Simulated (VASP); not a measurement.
The system is HPbNO4.

```
CELL_PARAMETERS angstrom
6.85876 0.00000 -0.01491
0.00000 4.22865 0.00000
-3.37519 0.00000 7.28194
ATOMIC_POSITIONS crystal
H 0.22549 0.75000 0.50730
H 0.77451 0.25000 0.49270
Pb 0.30229 0.25000 0.28494
Pb 0.69771 0.75000 0.71506
N 0.21484 0.75000 0.83567
N 0.78516 0.25000 0.16433
O 0.33078 0.75000 0.45338
O 0.40909 0.75000 0.86901
O 0.15508 0.75000 0.96537
O 0.07083 0.75000 0.66955
O 0.66922 0.25000 0.54661
O 0.59091 0.25000 0.13099
O 0.84492 0.25000 0.03463
O 0.92917 0.25000 0.33045
```

Base run:

```yaml
Program: VASP 6.6.1
Functional: RPBE
Potentials_or_basis: VASP PAW PBE potentials, release 64 (H, Pb_d, N, O)
Cutoff: 520 eV
k_mesh: 5 × 6 × 4
Occupations: fermi-dirac, width 0.05 eV
Spin: no spin polarisation
```

Its results: band gap on the k mesh 3.14 eV (least direct gap 3.34 eV); pressure 3.1 GPa; largest force 0.729 eV/Å.

**Question.** The run is repeated on the same cell with these changes: functional from RPBE to PBE; further incar settings from ALGO = Normal; EDIFF = 1e-06; NBANDS = 57 to ALGO = Normal; EDIFF = 1e-08; NBANDS = 57. What comes out?

**Answer.** Band gap on the k mesh 3.06 eV (least direct gap 3.27 eV); pressure 0.6 GPa; largest force 0.464 eV/Å.

Caveats: the standard files for N, O and F lose accuracy on very short bonds; spin-orbit coupling is left out, which moves the levels of the heavy elements; the cell stands under pressure (at least some runs); the PAW data sets were made with another functional, which shifts forces and pressure a little (at least some runs).

A k mesh can miss the band edges.

Timing: of two timed runs behind this (inputs of 14 atoms), the shorter took 12 min of wall time and the longer 18 min, on one MPI rank of Intel Xeon 8481C. For example: RPBE single point, 12 min. Launch command: `mpirun -np 1 vasp_std > vasp.out`. The hosts were shared with other jobs, which can slow a run.
